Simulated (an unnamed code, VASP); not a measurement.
## One calculation of CaO, two programs

INCAR

```
SYSTEM = CaO
PREC     = Accurate       ! precision mode
ENCUT    = 520            ! plane-wave cutoff, eV
EDIFF    = 1E-7           ! SCF threshold, eV
ISMEAR   = 0              ! smearing method
SIGMA    = 0.05           ! smearing width, eV
LREAL    = .False.        ! projectors in reciprocal space
LASPH    = .True.         ! aspherical terms in the spheres
NELM     = 100            ! most SCF steps
ALGO     = Normal         ! electronic algorithm
ISIF     = 2              ! what is computed and relaxed
LWAVE    = .False.        ! write WAVECAR
LCHARG   = .True.         ! write CHGCAR
GGA      = PE             ! functional
LELF     = .True.         ! ELF
LVHAR    = .True.       
NBANDS   = 24             ! bands
```

The input KPOINTS:

```
regular mesh
0
Gamma
  9 9 6
  0 0 0
```

Contents of POSCAR:

```
CaO
1.0
    3.9320961871      0.0000000000      0.0000000000
   -1.9660480935      3.4052951882      0.0000000000
    0.0000000000      0.0000000000      4.7130674098
Ca O
2 2
Direct
    0.3333333333      0.6666666667      0.7500000000
    0.6666666667      0.3333333333      0.2500000000
    0.3333333333      0.6666666667      0.2500000000
    0.6666666667      0.3333333333      0.7500000000
```

Input for the unnamed code:

```yaml
crystal:
  lattice:
    - [3.9320961871, 0.0, 0.0]
    - [-1.9660480935, 3.4052951882, 0.0]
    - [0.0, 0.0, 4.7130674098]
  atoms:
    - { symbol: Ca, position: [0.3333333333, 0.6666666667, 0.75] }
    - { symbol: Ca, position: [0.6666666667, 0.3333333333, 0.25] }
    - { symbol: O, position: [0.3333333333, 0.6666666667, 0.25] }
    - { symbol: O, position: [0.6666666667, 0.3333333333, 0.75] }
basis:
  ecutwfc: 420
kpoints:
  mp_grid: { grid: [9, 9, 6] }
hamiltonian:
  xc: pbe
scf:
  occupations: { method: gaussian, width: 0.05 }
output:
  forces: true
  stress: true
  eigenvalues: true
```

Change from the starting cell: strain -0.015 along x and y, -0.015 along z, atoms carried along.

Alike in both runs: task single point; functional PBE; k mesh 9 × 9 × 6; occupations gaussian, width 0.05 eV; no spin polarisation.

|  | VASP | unnamed code |
| --- | --- | --- |
| version | VASP 6.6.1 | unnamed code |
| potentials or method | VASP PAW PBE potentials, release 64 (Ca_sv, O) | scalar-relativistic, plane waves, PAW |
| plane-wave cutoff (eV) | 520 | 420 |
| valence electrons in the cell | 32 | 32 |

VASP gave:

```
gap on the k mesh at the Fermi level (eV)                     : 3.32
least direct gap on the mesh (eV)                             : 3.32
pressure (GPa)                                                : 6.1
traceless stress, the component that is largest in VASP (GPa) : 0.64
```

Q: Which values does the unnamed code return?

A: gap on the k mesh at the Fermi level (eV): 3.34; least direct gap on the mesh (eV): 3.34; pressure (GPa): 5.5; traceless stress, the component that is largest in VASP (GPa): 0.61.

The functional is the same, so the differences come from potentials, cutoffs and numerics.
